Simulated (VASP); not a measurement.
# Fe in VASP: notebook

Aim: see how the results for Fe move with the level of theory and the settings. Levels: PBEsol, LDA. Tasks: single point.

Everything below comes from runs of VASP 6.6.1. Logs are shortened: lines on timing, memory, paths and dates and some standing lists are left out, and cuts for length are marked.

## Step 1: The cell of the first run

It takes space group Fmmm (No. 69, orthorhombic). Conventional cell: a = 3.056 Å, b = 3.960 Å, c = 4.007 Å, α = 90.00°, β = 90.00°, γ = 90.00°. Fe (site symmetry mmm) has 14 Fe at 2.50 to 3.06 Å within 3.3 Å.

## Step 2: Single point, PBEsol, collinear spin, ferromagnetic start

INCAR

```
SYSTEM = Fe
PREC = Accurate
ENCUT = 600
EDIFF = 1E-6
ISMEAR = -1
SIGMA = 0.05
LREAL = .FALSE.
LASPH = .TRUE.
NELM = 200
ALGO = Normal
ISIF = 2
LWAVE = .FALSE.
LCHARG = .FALSE.
ISPIN = 2
MAGMOM = 3
LORBIT = 11
LMAXMIX = 4
GGA = PS
NBANDS = 18
GGA_COMPAT = .FALSE.
```

KPOINTS

```
regular mesh
0
G
  13 13 13
  0 0 0
```

POSCAR

```
Fe
1.0
    0.0000000000      1.9798226863      2.0036464209
    1.5278283418      0.0000000000      2.0036464209
    1.5278283418      1.9798226863      0.0000000000
Fe
1
Direct
    0.0000000000      0.0000000000      0.0000000000
```

Potentials or basis: VASP PAW PBE potentials, release 64 (Fe_sv).

Launch:

```console
$ cat potpaw_PBE.64/Fe_sv/POTCAR > POTCAR
$ mpirun -np 1 vasp_std > vasp.out
```

OUTCAR:

```text
SYSTEM = Fe
   PREC = Accurate
   ENCUT = 600
   EDIFF = 1E-6
   ISMEAR = -1
   LREAL = .FALSE.
   LASPH = .TRUE.
   NELM = 200
   ISIF = 2
   ISPIN = 2
   LORBIT = 11
   GGA = PS

 ion  position               nearest neighbor table
   1  0.000  0.000  0.000-

  LATTYP: Found a face centered orthorhombic cell.
 ALAT       =     3.0556566836
 B/A-ratio  =     1.2958410524
 C/A-ratio  =     1.3114342535

  Lattice vectors:

 A1 = (   0.0000000000,   1.9798226863,   2.0036464209)
 A2 = (   1.5278283418,   0.0000000000,   2.0036464209)
 A3 = (   1.5278283418,   1.9798226863,   0.0000000000)

Analysis of symmetry for initial positions (statically):
=====================================================================
 Subroutine PRICEL returns:
 Original cell was already a primitive cell.

 Routine SETGRP: Setting up the symmetry group for a
 face centered orthorhombic supercell.

 Subroutine GETGRP returns: Found  8 space group operations
 (whereof  8 operations were pure point group operations)
 out of a pool of  8 trial point group operations.

The static configuration has the point symmetry D_2h.

Analysis of symmetry for dynamics (positions and initial velocities):
=====================================================================
 Subroutine PRICEL returns:
 Original cell was already a primitive cell.

 Routine SETGRP: Setting up the symmetry group for a
 face centered orthorhombic supercell.

 Subroutine GETGRP returns: Found  8 space group operations
 (whereof  8 operations were pure point group operations)
 out of a pool of  8 trial point group operations.

The dynamic configuration has the point symmetry D_2h.

Analysis of structural, dynamic, and magnetic symmetry:
=====================================================================
 Subroutine PRICEL returns:
 Original cell was already a primitive cell.

 Routine SETGRP: Setting up the symmetry group for a
 face centered orthorhombic supercell.

 Subroutine GETGRP returns: Found  8 space group operations
 (whereof  8 operations were pure point group operations)
 out of a pool of  8 trial point group operations.

The overall configuration has the point symmetry D_2h.

 Subroutine INISYM returns: Found  8 space group operations
 (whereof  8 operations are pure point group operations),
 and found     1 'primitive' translations

----------------------------------------------------------------------------------------

                                     Primitive cell

  volume of cell :      12.1214

  direct lattice vectors                    reciprocal lattice vectors
     0.000000000  1.979822686  2.003646421    -0.327261896  0.252547869  0.249545027
     1.527828342  0.000000000  2.003646421     0.327261896 -0.252547869  0.249545027
     1.527828342  1.979822686  0.000000000     0.327261896  0.252547869 -0.249545027

  length of vectors
     2.816788393  2.519694113  2.500791337     0.482859705  0.482859705  0.482859705

  position of ions in fractional coordinates (direct lattice)
     0.000000000  0.000000000  0.000000000

  ion indices of the primitive-cell ions
   primitive index   ion index
                 1           1

----------------------------------------------------------------------------------------

 KPOINTS: regular mesh

Automatic generation of k-mesh.
 Grid dimensions read from file:
 generate k-points for:   13   13   13

 Generating k-lattice:

  Cartesian coordinates                     Fractional coordinates (reciprocal lattice)
    -0.025173992  0.019426759  0.019195771     0.076923077  0.000000000  0.000000000
     0.025173992 -0.019426759  0.019195771     0.000000000  0.076923077  0.000000000
     0.025173992  0.019426759 -0.019195771     0.000000000  0.000000000  0.076923077

  Length of vectors
     0.037143054  0.037143054  0.037143054

  Shift w.r.t. Gamma in fractional coordinates (k-lattice)
     0.000000000  0.000000000  0.000000000

 Subroutine IBZKPT returns following result:
 ===========================================

 Found    343 irreducible k-points:

 Following reciprocal coordinates:
            Coordinates               Weight
  0.000000  0.000000  0.000000      1.000000
  0.076923  0.000000  0.000000      8.000000
  0.153846  0.000000  0.000000      8.000000
  0.230769 -0.000000 -0.000000      8.000000
  0.307692  0.000000  0.000000      8.000000
  0.384615  0.000000  0.000000      8.000000
[... 16 lines left out ...]
  0.384615  0.153846  0.000000      8.000000
  0.461538  0.153846  0.000000      8.000000
 [... further k-points ...]
   k-points           NKPTS =    343   k-points in BZ     NKDIM =    343   number of bands    NBANDS=     18
   number of dos      NEDOS =    301   number of ions     NIONS =      1
   total plane-waves  NPLWV =   9600
   dimension x,y,z NGX =    24 NGY =   20 NGZ =   20
   dimension x,y,z NGXF=    48 NGYF=   40 NGZF=   40
   ions per type =               1
   NGX,Y,Z   is equivalent  to a cutoff of  14.16, 13.20, 13.30 a.u.
   NGXF,Y,Z  is equivalent  to a cutoff of  28.33, 26.39, 26.59 a.u.
 SYSTEM =  Fe
   PREC   = accura    normal or accurate (medium, high low for compatibility)
   ISTART =      0    job   : 0-new  1-cont  2-samecut
   ICHARG =      2    charge: 1-file 2-atom 10-const
   ISPIN  =      2    spin polarized calculation?
   LNONCOLLINEAR =      F non collinear calculations
   LSORBIT =      F    spin-orbit coupling
   LASPH  =      T    aspherical Exc in radial PAW
   ENCUT  =  600.0 eV  44.10 Ry    6.64 a.u.   5.63  5.03  4.99*2*pi/ulx,y,z
   NELM   =    200;   NELMIN=  2; NELMDL= -5     # of ELM steps
   EDIFF  = 0.1E-05   stopping-criterion for ELM
   LREAL  =      F    real-space projection
   EDIFFG = 0.1E-04   stopping-criterion for IOM
   NSW    =      0    number of steps for IOM
   IBRION =     -1    ionic relax: 0-MD 1-quasi-New 2-CG
   NFREE  =      0    steps in history (QN), initial steepest desc. (CG)
   ISIF   =      2    stress and relaxation
   ISYM   =      2    0-nonsym 1-usesym 2-fastsym
   POTIM  = 0.5000    time-step for ionic-motion
   TEBEG  =    0.0;   TEEND  =   0.0 temperature during run
   PSTRESS=    0.0 pullay stress
   NELECT =      16.0000    total number of electrons
   NUPDOWN=      -1.0000    fix difference up-down
   EMIN   =  10.00;   EMAX   =-10.00  energy-range for DOS
   EFERMI =   0.00;   METHOD = LEGACY
   ISMEAR =    -1;   SIGMA  =   0.05  broadening in eV -4-tet -1-fermi 0-gaus
   EFERMI_NEDOS =   21; number of points for ismear=-14 and -15
   IALGO  =     38    algorithm
   IMIX   =      4    mixing-type and parameters
     AMIX     =   0.40;   BMIX     =  1.00
     AMIX_MAG =   1.60;   BMIX_MAG =  1.00
  volume/ion in A,a.u.               =      12.12        81.80
  Fermi-wavevector in a.u.,A,eV,Ry     =   1.795826  3.393618 43.878651  3.224990
  Thomas-Fermi vector in A             =   2.857498
   LORBIT       =     11    0 simple, 1 ext, 2 COOP (PROOUT), +10 PAW based schemes
   GGA     = PS    functional components
   LHFCALC =     F    Hartree Fock is set to
   AEXX    =    0.0000 exact exchange contribution
   IVDW    =     0    specifies the selected vdW correction
   LEPSILON=     F    determine dielectric tensor
   LRPA    =     F    only Hartree local field effects (RPA)
 spin polarized calculation
  energy-cutoff  :      600.00
  volume of cell :       12.12
 maximum number of plane-waves:       418
   NGX = 11   NGY = 11   NGZ =  9

 number of electron      16.0000003 magnetization       2.3248710

 Free energy of the ion-electron system (eV)
  ---------------------------------------------------
  ext. energy  EPLUGINS =         0.00000000
  ---------------------------------------------------
  free energy    TOTEN  =        -8.92908335 eV

  energy without entropy =       -8.91918348  energy(sigma->0) =       -8.92413342

 E-fermi :  10.9238     XC(G=0): -13.5021

 val. band max:       10.9221152749   @ k =  -0.1538   0.3846   0.2308
 cond. band min:      10.9257903964   @ k =   0.1538   0.3846   0.0769
 fundamental gap:      0.0036751215
 Fermi energy:        10.9237763574

 spin component 1

 k-point     1 :       0.0000    0.0000    0.0000
  band No.  band energies     occupation
      1     -76.8284      1.00000
      2     -42.7998      1.00000
      3     -42.7886      1.00000
      4     -42.7806      1.00000
      5       2.7210      1.00000
      6       8.5774      1.00000
[... 10 lines left out ...]
     17      40.7796      0.00000
     18      40.8530      0.00000

 k-point     2 :       0.0769    0.0000    0.0000
  band No.  band energies     occupation
      1     -76.8250      1.00000
      2     -42.8115      1.00000
      3     -42.7988      1.00000
      4     -42.7845      1.00000
      5       2.9474      1.00000
      6       8.5892      1.00000
[... 10 lines left out ...]
     17      40.4567      0.00000
     18      42.4414      0.00000
[... 442 lines left out ...]
 k-point    24 :       0.4615    0.1538    0.0000
  band No.  band energies     occupation
      1     -76.7723      1.00000
      2     -43.0719      1.00000
      3     -42.9056      1.00000
      4     -42.8101      1.00000
      5       6.6343      1.00000
      6       7.9384      1.00000
[... 10 lines left out ...]
     17      47.9528      0.00000
     18      49.5357      0.00000

 [... further k-points ...]

 spin component 2

 k-point     1 :       0.0000    0.0000    0.0000
  band No.  band energies     occupation
      1     -74.0701      1.00000
      2     -40.0844      1.00000
      3     -40.0801      1.00000
      4     -40.0785      1.00000
      5       2.9694      1.00000
      6      10.5764      0.99904
[... 10 lines left out ...]
     17      41.5772      0.00000
     18      41.6477      0.00000

 k-point     2 :       0.0769    0.0000    0.0000
  band No.  band energies     occupation
      1     -74.0664      1.00000
      2     -40.1035      1.00000
      3     -40.0880      1.00000
      4     -40.0801      1.00000
      5       3.1972      1.00000
      6      10.5855      0.99885
[... 10 lines left out ...]
     17      40.8888      0.00000
     18      43.2803      0.00000
[... 442 lines left out ...]
 k-point    24 :       0.4615    0.1538    0.0000
  band No.  band energies     occupation
      1     -74.0085      1.00000
      2     -40.3947      1.00000
      3     -40.2055      1.00000
      4     -40.1093      1.00000
      5       7.6808      1.00000
      6       9.8217      1.00000
[... 10 lines left out ...]
     17      48.2125      0.00000
     18      50.1535      0.00000

 [... further k-points ...]
[... 5 lines left out ...]
  --------------------------------------------------------------------------------------
  -------------------------------------------------------------------------------------
  Total       -1.8678283     -1.3964718     -1.5013887      0.0000000      0.0000000      0.0000000
  in kB     -246.8855086   -184.5826212   -198.4503145      0.0000000      0.0000000      0.0000000
  external PRESSURE =    -209.9728148 kB  Pullay stress =       0.0000000 kB

 VOLUME and BASIS-vectors are now :
 -----------------------------------------------------------------------------
  energy-cutoff  :      600.00
  volume of cell :       12.12
      direct lattice vectors                 reciprocal lattice vectors
     0.000000000  1.979822686  2.003646421    -0.327261896  0.252547869  0.249545027
     1.527828342  0.000000000  2.003646421     0.327261896 -0.252547869  0.249545027
     1.527828342  1.979822686  0.000000000     0.327261896  0.252547869 -0.249545027

 POSITION                                       TOTAL-FORCE (eV/Angst)
 -----------------------------------------------------------------------------------
      0.00000      0.00000      0.00000        -0.000000      0.000000      0.000000
 -----------------------------------------------------------------------------------
    total drift:                               -0.000000     -0.000000     -0.000000

  FREE ENERGIE OF THE ION-ELECTRON SYSTEM (eV)
  ---------------------------------------------------
  free  energy   TOTEN  =        -8.9290833532 eV

  energy  without entropy=       -8.9191834808  energy(sigma->0) =       -8.92413342

 total charge

# of ion       s       p       d       tot
------------------------------------------
    1        2.178   6.024   5.502  13.703

 magnetization (x)

# of ion       s       p       d       tot
------------------------------------------
    1       -0.002  -0.007   2.325   2.316
```

It took 95 s on 1 thread of AMD EPYC 9R45 (Zen 5), shared host; peak memory 0.21 GiB.

Results:

```yaml
Free_energy: -8.9291 eV
Pressure: -21.0 GPa
Net_moment: 2.32 μB per cell
Site_moments: Fe +2.32 μB
Valence_electrons_inside_the_program's_atomic_spheres: Fe 13.70
```

Stress tensor (GPa, compression positive):
```
-24.69   0.00   0.00
  0.00 -18.46   0.00
  0.00   0.00 -19.85
```

Levels at points of the mesh, in eV from the Fermi level:
Spin up:
| k point | band 6 | band 7 | band 8 | band 9 | band 10 | band 11 | band 12 | band 13 |
| --- | --- | --- | --- | --- | --- | --- | --- | --- |
| (0.00, 0.00, 0.00) | -2.35 | -2.26 | -1.97 | -1.28 | -0.91 | 22.75 | 24.17 | 24.40 |
Spin down:
| k point | band 5 | band 6 | band 7 | band 8 | band 9 | band 10 |
| --- | --- | --- | --- | --- | --- | --- |
| (0.00, 0.00, 0.00) | -7.95 | -0.35 | -0.21 | 0.25 | 1.36 | 1.93 |

Caveat: the PAW data sets were made with another functional, which shifts forces and pressure a little.

[end of part 1 of 2]
